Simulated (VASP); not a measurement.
# Mg2BeS3 in VASP: a series of runs, part 2 of 2

VASP 6.6.1.

## Step 4: Relaxation of cell and atoms, PBE

This run uses another cell than the first one, of 17.85 Å³/atom.

INCAR

```
ALGO = Normal
EDIFF = 1E-7
EDIFFG = -0.08
ENCUT = 600
GGA = PE
GGA_COMPAT = False
IBRION = 2
ISIF = 3
ISMEAR = 0
LASPH = True
LCHARG = False
LREAL = False
LWAVE = False
NELM = 120
NELMIN = 4
NSW = 36
PREC = Accurate
SIGMA = 0.15
```

KPOINTS

```
k-points
0
Gamma
  3 3 2
```

POSCAR

```
Mg2BeS3
1.0
    4.0442859700      0.0000000000      0.0000000000
   -2.0221429900      3.5024543900      0.0000000000
    0.0000000000      0.0000000000      7.5590612300
Mg Be S
2 1 3
Direct
    0.6666666700      0.3333333300      0.2354539900
    0.6666666700      0.3333333300      0.7645460100
    0.0000000000      0.0000000000      0.0000000000
    0.0000000000      0.0000000000      0.5000000000
    0.3333333300      0.6666666700      0.0000000000
    0.3333333300      0.6666666700      0.5000000000
```

Potentials or basis: VASP PAW PBE potentials, release 64 (Mg, Be, S).

Started as:

```
$ cat potpaw_PBE.64/Mg/POTCAR potpaw_PBE.64/Be/POTCAR potpaw_PBE.64/S/POTCAR > POTCAR
$ mpirun -np 1 vasp_std > vasp.out
```

OUTCAR:

```text
EDIFF = 1E-7
   EDIFFG = -0.08
   ENCUT = 600
   GGA = PE
   IBRION = 2
   ISIF = 3
   ISMEAR = 0
   LASPH = True
   LREAL = False
   NELM = 120
   NELMIN = 4
   NSW = 36
   PREC = Accurate

 ion  position               nearest neighbor table
   1  0.667  0.333  0.235-   5 2.94   5 2.94   3 2.94   3 2.94   3 2.94   5 2.94   6 3.07   6 3.07
                             4 3.07   4 3.07   4 3.07   6 3.07   2 3.56
   2  0.667  0.333  0.765-   5 2.94   5 2.94   3 2.94   3 2.94   3 2.94   5 2.94   6 3.07   6 3.07
                             4 3.07   4 3.07   4 3.07   6 3.07   1 3.56
   3  0.000  0.000  0.000-   5 2.33   5 2.33   5 2.33   1 2.94   2 2.94   2 2.94   1 2.94   2 2.94
                             1 2.94
   4  0.000  0.000  0.500-   6 2.33   6 2.33   6 2.33   1 3.07   2 3.07   2 3.07   1 3.07   2 3.07
                             1 3.07
   5  0.333  0.667  0.000-   3 2.33   3 2.33   3 2.33   1 2.94   2 2.94   1 2.94   2 2.94   1 2.94
                             2 2.94
   6  0.333  0.667  0.500-   4 2.33   4 2.33   4 2.33   1 3.07   2 3.07   1 3.07   2 3.07   1 3.07
                             2 3.07

  LATTYP: Found a hexagonal cell.
 ALAT       =     4.0442859700
 C/A-ratio  =     1.8690718921

  Lattice vectors:

 A1 = (   4.0442859700,   0.0000000000,   0.0000000000)
 A2 = (  -2.0221429900,   3.5024543900,   0.0000000000)
 A3 = (   0.0000000000,   0.0000000000,   7.5590612300)

Analysis of symmetry for initial positions (statically):
=====================================================================
 Subroutine PRICEL returns:
 Original cell was already a primitive cell.

 Routine SETGRP: Setting up the symmetry group for a
 hexagonal supercell.

 Subroutine GETGRP returns: Found 12 space group operations
 (whereof 12 operations were pure point group operations)
 out of a pool of 24 trial point group operations.

The static configuration has the point symmetry D_3h.

Analysis of symmetry for dynamics (positions and initial velocities):
=====================================================================
 Subroutine PRICEL returns:
 Original cell was already a primitive cell.

 Routine SETGRP: Setting up the symmetry group for a
 hexagonal supercell.

 Subroutine GETGRP returns: Found 12 space group operations
 (whereof 12 operations were pure point group operations)
 out of a pool of 24 trial point group operations.
[... 119 lines left out ...]
   LEPSILON=     F    determine dielectric tensor
   LRPA    =     F    only Hartree local field effects (RPA)
 conjugate gradient relaxation of ions
 non-spin polarized calculation
 Gauss-broadening in eV      SIGMA  =   0.15
  energy-cutoff  :      600.00
  volume of cell :      107.07
 maximum number of plane-waves:      3588
   NGX = 17   NGY = 17   NGZ = 31

--------------------------------------- Ionic step        1  -------------------------------------------

 number of electron      23.9999998 magnetization

 Free energy of the ion-electron system (eV)
  ---------------------------------------------------
  ext. energy  EPLUGINS =         0.00000000
  ---------------------------------------------------
  free energy    TOTEN  =       -18.08883717 eV

  energy without entropy =      -18.05520706  energy(sigma->0) =      -18.07202211

------------------------ aborting loop because EDIFF is reached ----------------------------------------

  FORCE on cell =-STRESS in cart. coord.  units (eV):
  Direction    XX          YY          ZZ          XY          YZ          ZX
  --------------------------------------------------------------------------------------
  -------------------------------------------------------------------------------------
  Total        4.6866240      4.6866240     -4.2324774     -0.0000000      0.0000000     -0.0000000
  in kB       70.1275205     70.1275204    -63.3319732     -0.0000001      0.0000000     -0.0000000
  external PRESSURE =      25.6410226 kB  Pullay stress =       0.0000000 kB
[... 107 lines left out ...]
--------------------------------------- Ionic step        4  -------------------------------------------

 number of electron      23.9999999 magnetization

 E-fermi :   5.1018     XC(G=0):  -9.5372

 val. band max:        5.0192892930   @ k =   0.3333   0.3333   0.0000
 cond. band min:       5.1670571594   @ k =   0.3333   0.3333   0.5000
 fundamental gap:      0.1477678664
 Fermi energy:         5.1017799339

 k-point     1 :       0.0000    0.0000    0.0000
  band No.  band energies     occupation
      1     -10.2691      2.00000
      2      -8.7527      2.00000
      3      -4.5753      2.00000
      4      -1.4759      2.00000
      5       0.0044      2.00000
      6       0.0044      2.00000
[... 262 lines left out ...]
--------------------------------------- Ionic step        8  -------------------------------------------

 number of electron      23.9999999 magnetization

 Free energy of the ion-electron system (eV)
  ---------------------------------------------------
  ext. energy  EPLUGINS =         0.00000000
  ---------------------------------------------------
  free energy    TOTEN  =       -18.77254601 eV

  energy without entropy =      -18.76177319  energy(sigma->0) =      -18.76715960

 E-fermi :   5.3562     XC(G=0):  -9.6329

 val. band max:        5.2332198094   @ k =   0.3333   0.3333   0.0000
 cond. band min:       5.4718889771   @ k =   0.3333   0.3333   0.5000
 fundamental gap:      0.2386691677
 Fermi energy:         5.3561707754

 k-point     1 :       0.0000    0.0000    0.0000
  band No.  band energies     occupation
      1     -10.3813      2.00000
      2      -8.4127      2.00000
      3      -4.4661      2.00000
      4      -1.4302      2.00000
      5      -0.0756      2.00000
      6      -0.0756      2.00000
[... 136 lines left out ...]
  FREE ENERGIE OF THE ION-ELECTRON SYSTEM (eV)
  ---------------------------------------------------
  free  energy   TOTEN  =       -18.7725460064 eV

  energy  without entropy=      -18.7617731870  energy(sigma->0) =      -18.76715960

 reached required accuracy - stopping structural energy minimisation
```

CONTCAR:

```text
Mg2BeS3
   1.00000000000000
     4.2721569904841958   -0.0000000003010041    0.0000000000000000
    -2.1360785007844942    3.6997964826457457    0.0000000000000000
    -0.0000000000000000    0.0000000000000000    6.7070952320453499
  Mg              Be              S
     2     1     3
Direct
     0.6666666699999979    0.3333333300000021    0.2562496442846048
     0.6666666699999979    0.3333333300000021    0.7437503557153954
     1.0000000000000000    0.0000000000000000    0.0000000000000000
     0.0000000000000000    0.0000000000000000    0.5000000000000000
     0.3333333300000021    0.6666666699999979    0.0000000000000000
     0.3333333300000021    0.6666666699999979    0.5000000000000000

  0.00000000E+00  0.00000000E+00  0.00000000E+00
  0.00000000E+00  0.00000000E+00  0.00000000E+00
  0.00000000E+00  0.00000000E+00  0.00000000E+00
  0.00000000E+00  0.00000000E+00  0.00000000E+00
  0.00000000E+00  0.00000000E+00  0.00000000E+00
  0.00000000E+00  0.00000000E+00  0.00000000E+00
```

Wall time 1.7 min (1 thread of Intel Xeon 8481C, shared host); peak memory 0.25 GiB.

What came out:

| Quantity | Value |
| --- | --- |
| Free energy | -18.7725 eV |
| Relaxed volume | 17.67 Å³/atom |
| Relaxed cell | a = 4.272 Å, b = 4.272 Å, c = 6.707 Å, α = 90.00°, β = 90.00°, γ = 120.00° |
| Space group after relaxing (to 0.1 Å) | P-6m2 (No. 187) |
| Energy gained by relaxing | 114.0 meV/atom |
| Ionic steps | 8 |
| Pressure after relaxing | 0.1 GPa |
| Largest force after relaxing | 0.050 eV/Å |
| Band gap on the k mesh | zero (bands 12 and 13 overlap by 0.67 eV) |

Forces in eV/Å, atoms in the order of the input:
```
Mg   0.000  0.000  0.050
Mg   0.000  0.000 -0.050
Be   0.000  0.000  0.000
S    0.000  0.000  0.000
S    0.000  0.000  0.000
S    0.000  0.000  0.000
```

Stress tensor (GPa, compression positive):
```
 0.16  0.00  0.00
 0.00  0.16  0.00
 0.00  0.00 -0.02
```

The path:
```tsv
step	energy change (eV)	largest force (eV/Å)	pressure (GPa)	volume (Å³)
1	0.0000	0.2881	2.56	107.07
2	-0.3561	0.4568	-1.34	111.37
3	-0.4448	0.6177	-3.23	114.20
4	-0.6214	0.5352	-1.46	108.68
5	-0.6476	0.4077	-0.42	106.03
6	-0.6707	0.2557	0.41	105.02
7	-0.6740	0.1747	0.88	104.48
8	-0.6837	0.0495	0.10	106.01
```

Final structure:
```cif
data_structure
_symmetry_space_group_name_H-M 'P 1'
_symmetry_Int_Tables_number 1
_cell_length_a 4.2722
_cell_length_b 4.2722
_cell_length_c 6.7071
_cell_angle_alpha 90.000
_cell_angle_beta 90.000
_cell_angle_gamma 120.000
_cell_volume 106.01
loop_
_atom_site_label
_atom_site_type_symbol
_atom_site_fract_x
_atom_site_fract_y
_atom_site_fract_z
_atom_site_occupancy
Mg1 Mg 0.66667 0.33333 0.25625 1
Mg2 Mg 0.66667 0.33333 0.74375 1
Be1 Be 0.00000 0.00000 0.00000 1
S1 S 0.00000 0.00000 0.50000 1
S2 S 0.33333 0.66667 0.00000 1
S3 S 0.33333 0.66667 0.50000 1
```

Levels at points of the mesh, in eV from the Fermi level:
| k point | band 9 | band 10 | band 11 | band 12 | band 13 | band 14 | band 15 | band 16 |
| --- | --- | --- | --- | --- | --- | --- | --- | --- |
| (0.00, 0.00, 0.00) | -2.65 | -2.25 | -1.71 | -1.71 | -0.55 | 1.52 | 1.52 | 1.64 |
| (0.00, 0.00, 0.50) | -3.76 | -1.70 | -1.70 | -1.70 | -0.20 | 1.19 | 1.27 | 1.27 |

Caveat: the k points lie up to 0.57 Å⁻¹ apart in the final cell, too coarse for converged energies and pressures of a metal; semilocal functionals underestimate gaps, and a narrow one can read as zero; the relaxation stopped at a loose force limit of 0.08 eV/Å, so its end isn't a converged minimum.

## Step 5: Single point, PBE

This run uses another cell than the first one, of 29.64 Å³/atom.

INCAR

```
ALGO = Normal
EDIFF = 1E-6
ENCUT = 600
GGA = PE
GGA_COMPAT = F
ISIF = 2
ISMEAR = 0
LASPH = T
LCHARG = F
LREAL = F
LWAVE = F
NBANDS = 21
NELM = 120
PREC = Accurate
SIGMA = 0.15
```

KPOINTS is that of step 4.

POSCAR

```
Mg2BeS3
1.0
    5.6180699274      0.0000000000      0.0000000000
   -2.8090349637      4.8653912774      0.0000000000
    0.0000000000      0.0000000000      6.5067324269
Mg Be S
2 1 3
Direct
    0.0000000000      0.0000000000      0.0804320103
    0.0000000000      0.0000000000      0.6289422433
    0.3333333333      0.6666666667      0.3544838181
    0.8191276857      0.1808723143      0.3547166361
    0.8191276857      0.6382553715      0.3547166361
    0.3617446285      0.1808723143      0.3547166361
```

Potentials or basis: VASP PAW PBE potentials, release 64 (Mg, Be, S).

Started as:

```
$ cat potpaw_PBE.64/Mg/POTCAR potpaw_PBE.64/Be/POTCAR potpaw_PBE.64/S/POTCAR > POTCAR
$ mpirun -np 1 vasp_std > vasp.out
```

OUTCAR:

```text
EDIFF = 1E-6
   ENCUT = 600
   GGA = PE
   ISIF = 2
   ISMEAR = 0
   LASPH = T
   LREAL = F
   NELM = 120
   PREC = Accurate

 ion  position               nearest neighbor table
   1  0.000  0.000  0.080-   6 2.51   5 2.51   4 2.51   2 2.94   2 3.57
   2  0.000  0.000  0.629-   6 2.51   5 2.51   4 2.51   1 2.94   1 3.57
   3  0.333  0.667  0.354-
   4  0.819  0.181  0.355-   2 2.51   1 2.51   6 2.57   5 2.57
   5  0.819  0.638  0.355-   2 2.51   1 2.51   4 2.57   6 2.57
   6  0.362  0.181  0.355-   2 2.51   1 2.51   4 2.57   5 2.57

  LATTYP: Found a hexagonal cell.
 ALAT       =     5.6180699274
 C/A-ratio  =     1.1581793233

  Lattice vectors:

 A1 = (   5.6180699274,   0.0000000000,   0.0000000000)
 A2 = (  -2.8090349637,   4.8653912774,   0.0000000000)
 A3 = (   0.0000000000,   0.0000000000,   6.5067324269)

Analysis of symmetry for initial positions (statically):
=====================================================================
 Subroutine PRICEL returns:
 Original cell was already a primitive cell.

[... 160 lines left out ...]

 val. band max:        1.3150642475   @ k =   0.3333   0.0000   0.5000
 cond. band min:       1.5440727173   @ k =   0.3333   0.3333   0.5000
 fundamental gap:      0.2290084698
 Fermi energy:         1.4173175393

 k-point     1 :       0.0000    0.0000    0.0000
  band No.  band energies     occupation
      1     -13.2227      2.00000
      2     -10.2122      2.00000
      3     -10.2122      2.00000
      4      -5.4497      2.00000
      5      -3.7579      2.00000
      6      -3.7579      2.00000
[... 133 lines left out ...]
     20       5.5099      0.00000
     21       6.4416      0.00000

------------------------ aborting loop because EDIFF is reached ----------------------------------------

  FORCE on cell =-STRESS in cart. coord.  units (eV):
  Direction    XX          YY          ZZ          XY          YZ          ZX
  --------------------------------------------------------------------------------------
  -------------------------------------------------------------------------------------
  Total       -0.1534562     -0.1534562     -0.0172337      0.0000000     -0.0000000     -0.0000000
  in kB       -1.3823790     -1.3823790     -0.1552460      0.0000000     -0.0000000     -0.0000000
  external PRESSURE =      -0.9733346 kB  Pullay stress =       0.0000000 kB

 VOLUME and BASIS-vectors are now :
 -----------------------------------------------------------------------------
  energy-cutoff  :      600.00
  volume of cell :      177.86
      direct lattice vectors                 reciprocal lattice vectors
     5.618069927  0.000000000  0.000000000     0.177997072  0.102766658  0.000000000
    -2.809034964  4.865391277  0.000000000     0.000000000  0.205533315  0.000000000
     0.000000000  0.000000000  6.506732427     0.000000000  0.000000000  0.153686971

 POSITION                                       TOTAL-FORCE (eV/Angst)
 -----------------------------------------------------------------------------------
      0.00000      0.00000      0.52335         0.000000     -0.000000     -0.009490
      0.00000      0.00000      4.09236         0.000000      0.000000      0.011437
     -0.00000      3.24359      2.30653         0.000000      0.000000      0.002255
      4.09384      0.88001      2.30805         0.064256     -0.037098     -0.001401
      2.80903      3.10536      2.30805        -0.000000      0.074196     -0.001401
      1.52423      0.88001      2.30805        -0.064256     -0.037098     -0.001401
 -----------------------------------------------------------------------------------
    total drift:                                0.000001     -0.000000      0.000123

  FREE ENERGIE OF THE ION-ELECTRON SYSTEM (eV)
  ---------------------------------------------------
  free  energy   TOTEN  =       -17.1937611246 eV

  energy  without entropy=      -17.1535818420  energy(sigma->0) =      -17.17367148
```

It took 41 s on 1 thread of Intel Xeon 8481C, shared host; peak memory 0.35 GiB.

Results:

- Free energy: -17.1938 eV
- Pressure: -0.1 GPa
- Largest force: 0.074 eV/Å
- Band gap on the k mesh: zero (bands 12 and 13 overlap by 1.19 eV)

Forces on the atoms (eV/Å):
```
Mg   0.000  0.000 -0.009
Mg   0.000  0.000  0.011
Be   0.000  0.000  0.002
S    0.064 -0.037 -0.001
S    0.000  0.074 -0.001
S   -0.064 -0.037 -0.001
```

Stress tensor (GPa, compression positive):
```
-0.14  0.00  0.00
 0.00 -0.14  0.00
 0.00  0.00 -0.02
```

Levels at points of the mesh, in eV from the Fermi level:
| k point | band 9 | band 10 | band 11 | band 12 | band 13 | band 14 | band 15 | band 16 |
| --- | --- | --- | --- | --- | --- | --- | --- | --- |
| (0.00, 0.00, 0.00) | -2.10 | -1.96 | -1.18 | 0.80 | 1.50 | 1.50 | 2.28 | 3.67 |
| (0.00, 0.00, 0.50) | -2.16 | -1.71 | -0.51 | 0.80 | 1.50 | 1.50 | 2.26 | 2.56 |

Caveat: the k points lie up to 0.48 Å⁻¹ apart, too coarse for converged energies and pressures of a metal.

## Step 6: The runs side by side

| task | cell | k mesh | gap on the mesh (eV) | pressure (GPa) | relaxed volume (Å³/atom) | largest force (eV/Å) |
| --- | --- | --- | --- | --- | --- | --- |
| relaxation of cell and atoms | relaxed from a = 4.355, b = 4.355, c = 8.437 Å, angles 90.0, 90.0, 120.0°, 6 atoms, atomic positions A | 3 × 3 × 2 | none | -0.4 | 21.21 | - |
| relaxation of cell and atoms | relaxed from a = 3.996, b = 3.996, c = 7.889 Å, angles 90.0, 90.0, 120.0°, 6 atoms, atomic positions B | 4 × 4 × 2 | none | 0.0 | 17.06 | 0.03 |
| relaxation of cell and atoms | relaxed from a = 4.044, b = 4.044, c = 7.559 Å, angles 90.0, 90.0, 120.0°, 6 atoms, atomic positions C | 3 × 3 × 2 | none | 0.1 | 17.67 | 0.05 |
| single point | a = 5.618, b = 5.618, c = 6.507 Å, angles 90.0, 90.0, 120.0°, 6 atoms, atomic positions D | 3 × 3 × 2 | none | -0.1 | - | 0.07 |

Alike in all rows: level PBE; potentials or basis VASP PAW PBE potentials, release 64 (Mg, Be, S); no spin polarisation; cutoff (eV) 600; smearing gaussian 0.15 eV.

Caveats: all runs use coarse meshes; semilocal functionals underestimate gaps, and a narrow one can read as zero (at least some runs); a cell axis changed by over 15 % at a fixed basis, so the end point is rough (at least some runs); the relaxation stopped at a loose force limit of 0.08 eV/Å, so its end isn't a converged minimum (at least some runs).

Absolute energies hang on the potentials; compare differences alone.

The gap in the log of VASP goes by the Fermi energy; the results here count the filled bands.